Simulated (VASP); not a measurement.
BaZrO3: single point with PBE

The system is BaZrO3.

```xyz
5
Lattice="4.2272 0.0000 0.0000 0.0000 4.2272 0.0000 0.0000 0.0000 4.2272" Properties=species:S:1:pos:R:3 pbc="T T T"
Ba    0.0000    0.0000    0.0000
Zr    2.1136    2.1136    2.1136
O     2.1136    2.1136    0.0000
O     2.1136    0.0000    2.1136
O     0.0000    2.1136    2.1136
```

```
Program                : VASP 6.6.1
Task                   : single point
Functional             : PBE
Potentials or basis    : VASP PAW PBE potentials, release 64 (Ba_sv, Zr_sv, O)
Cutoff                 : 600 eV
k mesh                 : 6 × 6 × 6
Occupations            : gaussian, width 0.02 eV
Spin                   : no spin polarisation
Dipole correction      : no
Further INCAR settings : ALGO = Normal; EDIFF = 1e-06; NBANDS = 28
```

```
Pressure               : 0.8 GPa
Band gap on the k mesh : 3.13 eV (least direct gap 3.38 eV)
```

Levels at points of the mesh, in eV from the valence-band top:
```tsv
k point	band 17	band 18	band 19	band 20	band 21	band 22	band 23	band 24
(0.00, 0.00, 0.00)	-0.95	-0.25	-0.25	-0.25	3.13	3.13	3.13	4.62
(0.50, 0.00, 0.00)	-1.70	-1.61	-0.49	-0.49	3.55	5.54	5.54	6.34
(0.50, 0.50, 0.00)	-0.93	-0.93	-0.85	-0.07	5.52	5.52	6.31	6.34
(0.50, 0.50, 0.50)	-2.52	0.00	0.00	0.00	5.88	5.88	5.88	6.78
```

It took 47 s on 1 thread of Intel(R) Xeon(R) Processor (Emerald Rapids), with other jobs on the host, peak memory 0.23 GiB.

Caveat: spin-orbit coupling is left out, which moves the levels of the heavy elements. A k mesh can miss the band edges.
